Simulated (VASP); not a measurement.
A run of VASP 6.6.1:

INCAR

```
SYSTEM = MgAl2C2
  ALGO = Normal
  EDIFF = 1E-6
  ENCUT = 600
  GGA = PS
  GGA_COMPAT = .FALSE.
  ISIF = 2
  ISMEAR = 0
  LASPH = .TRUE.
  LCHARG = .TRUE.
  LELF = .TRUE.
  LREAL = .FALSE.
  LVHAR = .TRUE.
  LWAVE = .FALSE.
  NBANDS = 16
  NELM = 120
  PREC = Accurate
  SIGMA = 0.02
```

File KPOINTS:

```
k-points
0
G
  12 12 6
  0 0 0
```

POSCAR

```
MgAl2C2
1.0
    3.3770000000      0.0000000000      0.0000000000
   -1.6885000000      2.9245677886      0.0000000000
    0.0000000000      0.0000000000      5.8170000000
Mg Al C
1 2 2
Direct
    0.0000000000      0.0000000000      0.0000000000
    0.3333333333      0.6666666667      0.3773000000
    0.6666666667      0.3333333333      0.6227000000
    0.3333333333      0.6666666667      0.7346000000
    0.6666666667      0.3333333333      0.2654000000
```

Potentials or basis: VASP PAW PBE potentials, release 64 (Mg, Al, C).

Run with:

```sh
$ cat potpaw_PBE.64/Mg/POTCAR potpaw_PBE.64/Al/POTCAR potpaw_PBE.64/C/POTCAR > POTCAR
$ mpirun -np 1 vasp_std > vasp.out
```

Hardware: 1 thread of Intel(R) Xeon(R) Processor (Emerald Rapids) (shared host).

Question: Estimate the wall time of this run.

Answer: Wall time 74 s on 1 thread of Intel(R) Xeon(R) Processor (Emerald Rapids), with other jobs on the host, peak memory 0.27 GiB. Counts: scf iterations 13, k points 100.
